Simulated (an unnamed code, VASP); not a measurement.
Given: the input of a run of VASP 6.6.1 on GaGe3.

The input INCAR:

```
SYSTEM = GaGe3
ALGO = Normal ; EDIFF = 1E-6
ENCUT = 520 ; GGA = PE
ISIF = 2 ; ISMEAR = -1
LASPH = .True. ; LCHARG = .False.
LREAL = .False. ; LWAVE = .False.
NBANDS = 65 ; NELM = 100
PREC = Accurate ; SIGMA = 0.05
```

File KPOINTS:

```
k-points
0
Gamma
  5 5 5
  0 0 0
```

POSCAR

```
GaGe3
1.0
    5.9041471261      0.0000000000      0.0000000000
   -2.9520735630      5.1131413988      0.0000000000
    0.0000000000      0.0000000000      4.9669037664
Ge Ga
6 2
Direct
    0.1635615050      0.3271230100      0.2500000000
    0.1635615050      0.8364384950      0.2500000000
    0.6728769900      0.8364384950      0.2500000000
    0.8364384950      0.6728769900      0.7500000000
    0.8364384950      0.1635615050      0.7500000000
    0.3271230100      0.1635615050      0.7500000000
    0.3333333333      0.6666666667      0.7500000000
    0.6666666667      0.3333333333      0.2500000000
```

Potentials or basis: VASP PAW PBE potentials, release 64 (Ge_d, Ga_d).

Command:

```sh
$ cat potpaw_PBE.64/Ge_d/POTCAR potpaw_PBE.64/Ga_d/POTCAR > POTCAR
$ mpirun -np 1 vasp_std > vasp.out
```

Set up the same calculation for the unnamed code. Potentials there: unnamed-code PAW.

As run (the cutoff follows the program's own potentials):

Contents of input.yaml:

```yaml
crystal:
  lattice:
    - [5.9041471261, 0.0, 0.0]
    - [-2.952073563, 5.1131413988, 0.0]
    - [0.0, 0.0, 4.9669037664]
  atoms:
    - { symbol: Ge, position: [0.163561505, 0.32712301, 0.25] }
    - { symbol: Ge, position: [0.163561505, 0.836438495, 0.25] }
    - { symbol: Ge, position: [0.67287699, 0.836438495, 0.25] }
    - { symbol: Ge, position: [0.836438495, 0.67287699, 0.75] }
    - { symbol: Ge, position: [0.836438495, 0.163561505, 0.75] }
    - { symbol: Ge, position: [0.32712301, 0.163561505, 0.75] }
    - { symbol: Ga, position: [0.3333333333, 0.6666666667, 0.75] }
    - { symbol: Ga, position: [0.6666666667, 0.3333333333, 0.25] }
hamiltonian:
  xc: pbe
  pseudopotentials: { kind: paw }
kpoints:
  mp_grid: { grid: [5, 5, 5] }
scf:
  occupations: { method: fermi_dirac, width: 0.05 }
output:
  forces: true
  stress: true
  eigenvalues: true
```

Potentials or basis: unnamed-code PAW.

Command:

```bash
$ dft run input.yaml --threads 4 --pin off --max-ram 10240MiB --backend cpu --events-out ev --progress --plain --runs-dir out
```

Both were run:

|  | VASP | unnamed code | unnamed code less VASP |
| --- | --- | --- | --- |
| gap on the k mesh at the Fermi level (eV) | none | none | - |
| pressure (GPa) | 1.8 | 1.8 | 0.00 |
| traceless stress, the component that is largest in VASP (GPa) | -0.10 | -0.10 | +0.005 |
| rms of the force components (eV/Å) | 0.120 | 0.119 | -0.0009 |

Atom by atom the forces differ by 0.001 eV/Å (rms over components). A gap of «none» marks a metal or a gap that the smearing closes.

Time and hardware:

- unnamed code: 2 s of wall time on 4 threads of an Arm Neoverse V2, started by `dft run input.yaml --threads 4 --pin off --max-ram 10240MiB --backend cpu --events-out ev --progress --plain --runs-dir out`.

Each run was timed once on a shared host, so it is rough. A time includes anything else that the run computed. The unnamed code was a development build. These times show the scale of the cost.
